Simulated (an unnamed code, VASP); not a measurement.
Two plane-wave programs on Al2O3

The input INCAR:

```
PREC = Accurate ; ENCUT = 600
EDIFF = 1E-7 ; ISMEAR = 0
SIGMA = 0.02 ; LREAL = False
LASPH = True ; NELM = 120
ALGO = Normal ; ISIF = 3
LWAVE = False ; LCHARG = False
GGA = PS ; IBRION = 2
NSW = 100 ; EDIFFG = -0.005
GGA_COMPAT = False ; NELMIN = 4
```

Contents of KPOINTS:

```
Automatic mesh
0
Gamma
  6 6 6
```

File POSCAR:

```
Al2O3
1.0
    4.8355584300     -2.7521685300      0.0000000000
    4.8355584300      2.7521685300      0.0000000000
    0.0000000000      0.0000000000      4.9245329300
Al O
4 6
Direct
    0.9923289800      0.6713632200      0.9317722300
    0.3286367800      0.0076710200      0.9317722300
    0.6713632200      0.9923289800      0.4317722300
    0.0076710200      0.3286367800      0.4317722300
    0.7808982100      0.2191017900      0.4891512000
    0.8989371300      0.6588360100      0.5875221700
    0.3411639900      0.1010628700      0.5875221700
    0.6588360100      0.8989371300      0.0875221700
    0.1010628700      0.3411639900      0.0875221700
    0.2191017900      0.7808982100      0.9891512000
```

Input for the unnamed code:

```yaml
crystal:
  lattice:
    - [4.83555843, -2.75216853, 0.0]
    - [4.83555843, 2.75216853, 0.0]
    - [0.0, 0.0, 4.92453293]
  atoms:
    - { symbol: Al, position: [0.99232898, 0.67136322, 0.93177223] }
    - { symbol: Al, position: [0.32863678, 0.00767102, 0.93177223] }
    - { symbol: Al, position: [0.67136322, 0.99232898, 0.43177223] }
    - { symbol: Al, position: [0.00767102, 0.32863678, 0.43177223] }
    - { symbol: O, position: [0.78089821, 0.21910179, 0.4891512] }
    - { symbol: O, position: [0.89893713, 0.65883601, 0.58752217] }
    - { symbol: O, position: [0.34116399, 0.10106287, 0.58752217] }
    - { symbol: O, position: [0.65883601, 0.89893713, 0.08752217] }
    - { symbol: O, position: [0.10106287, 0.34116399, 0.08752217] }
    - { symbol: O, position: [0.21910179, 0.78089821, 0.9891512] }
basis:
  ecutwfc: 520.0
kpoints:
  mp_grid: { grid: [6, 6, 6] }
hamiltonian:
  xc: pbesol
  pseudopotentials: { kind: paw, paw: { folder: soft_1 } }
scf:
  occupations: { method: gaussian, width: 0.02 }
output:
  forces: true
  stress: true
  eigenvalues: true
  write_density: true
  write_potential: true
  elf: true
  volumetric_format: npy
relax:
  adjacent_minimum: "off"
  f_tol: 0.005
  max_steps: 80
  cell: { stress_tol: 0.05 }
```

Alike in both runs: task relaxation of cell and atoms; functional PBEsol; k mesh 6 × 6 × 6; occupations gaussian, width 0.02 eV; no spin polarisation.

|  | VASP | unnamed code |
| --- | --- | --- |
| version | VASP 6.6.1 | unnamed code |
| potentials or method | VASP PAW PBE potentials, release 64 (Al, O), cutoff 600 eV | scalar-relativistic, plane waves, PAW |
| valence electrons in the cell | 48 | 48 |

```csv
,VASP,unnamed code,unnamed code less VASP
"gap on the k mesh at the Fermi level, each at its own relaxed structure (eV)",4.17,4.17,+0.001
relaxed volume (Å³/atom),13.26,13.26,+0.007
relaxed cell length with the largest relative difference (Å),5.589,5.586,-0.0024
```

VASP's potentials were made for PBE, not for PBEsol, and the unnamed code warns of the same on its side.

Time and hardware:

|  | unnamed code | VASP |
| --- | --- | --- |
| wall time | 14 s | not given |
| run on | 4 threads | 1 core |
| processor | AMD EPYC 9R45 (Zen 5) | Intel Xeon 8259CL |
| launch command | `dft run input.yaml --threads 4 --pin off --max-ram 8192MiB --backend cpu --events-out ev --progress --plain --runs-dir out` | `mpirun -np 1 vasp_std > vasp.out` |

Each run was timed once on a shared host, so it is rough. The unnamed code's time covers its whole relaxation, of 7 steps. The unnamed code was a development build. These times show the scale of the cost.
